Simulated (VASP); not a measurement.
A run of VASP 6.6.1 is set up as follows.

INCAR

```
SYSTEM = Bi
ALGO = Normal
EDIFF = 1E-6
ENCUT = 500
GGA_COMPAT = .False.
ISIF = 2
ISMEAR = 0
LASPH = .True.
LCHARG = .False.
LREAL = .False.
LWAVE = .False.
NBANDS = 14
NELM = 120
PREC = Accurate
SIGMA = 0.1
```

KPOINTS

```
k-points
0
Gamma
  16 16 16
  0 0 0
```

POSCAR

```
Bi
1.0
   -1.9215315176      1.9215315176      1.9215315176
    1.9215315176     -1.9215315176      1.9215315176
    1.9215315176      1.9215315176     -1.9215315176
Bi
1
Direct
    0.0000000000      0.0000000000      0.0000000000
```

Potentials or basis: VASP PAW LDA potentials, release 64 (Bi_d).

Launch:

```console
$ cat potpaw_LDA.64/Bi_d/POTCAR > POTCAR
$ mpirun -np 1 vasp_std > vasp.out
```

Task: What does it give for the band gap on the k mesh?

Result: Zero (an odd number of electrons rules out a gap without spin polarisation).

Task: Predict the pressure.

Result: 2.2 GPa.

Caveat: spin-orbit coupling is left out, which moves the levels of the heavy elements.

Time and hardware: the LDA single point behind this took 11 s of wall time on one MPI rank of Intel Xeon 8481C. The host was shared, so the time is rough.
